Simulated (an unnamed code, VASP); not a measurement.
# Two plane-wave programs on MoH6

Contents of INCAR:

```
SYSTEM = MoH6
PREC     = Accurate       ! precision mode
ENCUT    = 500            ! plane-wave cutoff, eV
EDIFF    = 1E-7           ! SCF threshold, eV
ISMEAR   = 0              ! smearing method
SIGMA    = 0.15           ! smearing width, eV
LREAL    = .FALSE.        ! projectors in reciprocal space
LASPH    = .TRUE.         ! aspherical terms in the spheres
NELM     = 120            ! most SCF steps
ALGO     = Normal         ! electronic algorithm
ISIF     = 3              ! what is computed and relaxed
LWAVE    = .FALSE.        ! write WAVECAR
LCHARG   = .FALSE.        ! write CHGCAR
GGA      = PE             ! functional
IBRION   = 2              ! ionic algorithm
NSW      = 36             ! ionic steps
EDIFFG   = -0.08          ! ionic threshold
GGA_COMPAT= .FALSE.      
NELMIN   = 4
```

The input KPOINTS:

```
Automatic mesh
0
G
  3 3 3
  0 0 0
```

Contents of POSCAR:

```
MoH6
1.0
    4.0307806200      0.0000000000      0.0000000000
    0.0000000000      4.0307806200      0.0000000000
    0.0000000000      0.0000000000      4.0307806200
H Mo
6 1
Direct
    0.5000000000      0.5000000000      0.2000000000
    0.5000000000      0.5000000000      0.8000000000
    0.2000000000      0.5000000000      0.5000000000
    0.8000000000      0.5000000000      0.5000000000
    0.5000000000      0.2000000000      0.5000000000
    0.5000000000      0.8000000000      0.5000000000
    0.0000000000      0.0000000000      0.0000000000
```

Input for the unnamed code:

```yaml
crystal:
  lattice:
    - [4.03078062, 0.0, 0.0]
    - [0.0, 4.03078062, 0.0]
    - [0.0, 0.0, 4.03078062]
  atoms:
    - { symbol: H, position: [0.5, 0.5, 0.2] }
    - { symbol: H, position: [0.5, 0.5, 0.8] }
    - { symbol: H, position: [0.2, 0.5, 0.5] }
    - { symbol: H, position: [0.8, 0.5, 0.5] }
    - { symbol: H, position: [0.5, 0.2, 0.5] }
    - { symbol: H, position: [0.5, 0.8, 0.5] }
    - { symbol: Mo, position: [0.0, 0.0, 0.0] }
basis:
  ecutwfc: 420
kpoints:
  mp_grid: { grid: [3, 3, 3] }
hamiltonian:
  xc: pbe
scf:
  occupations: { method: gaussian, width: 0.15 }
  lower_state_search: "off"
output:
  forces: true
  stress: true
  eigenvalues: true
relax:
  adjacent_minimum: "off"
  f_tol: 0.08
  max_steps: 16
  cell: { stress_tol: 0.8 }
```

Change from the starting cell: species swapped into the CaB6 type (Pm-3m, No. 221).

Alike in both runs: task relaxation of cell and atoms; functional PBE; k mesh 3 × 3 × 3; occupations gaussian, width 0.15 eV; no spin polarisation.

|  | VASP | unnamed code |
| --- | --- | --- |
| version | VASP 6.6.1 | unnamed code |
| potentials or method | VASP PAW PBE potentials, release 64 (H, Mo_sv), cutoff 500 eV | scalar-relativistic, plane waves, PAW |
| valence electrons in the cell | 20 | 20 |

|  | VASP | unnamed code | unnamed code less VASP |
| --- | --- | --- | --- |
| gap on the k mesh at the Fermi level, each at its own relaxed structure (eV) | none | none | - |
| relaxed volume (Å³/atom) | 4.88 | 4.89 | +0.008 |
| relaxed cell length with the largest relative difference (Å) | 3.245 | 3.247 | +0.0017 |

A gap of «none» marks a metal or a gap that the smearing closes.

The k mesh is coarse, so the values compare programs but aren't converged. Noted on VASP's run: the volume moved by over 15 %.

How long it took:

- unnamed code: 7 s of wall time on 1 thread of an Intel Xeon at 2.7 GHz, started by `dft run input.yaml --threads 1 --pin off --max-ram 2560MiB --backend cpu --events-out ev --progress --plain --runs-dir out`.

Each time is that of a single run on a host shared with other jobs, which can slow it. The unnamed code's time covers its whole relaxation, of 8 steps. The unnamed code was a development build.
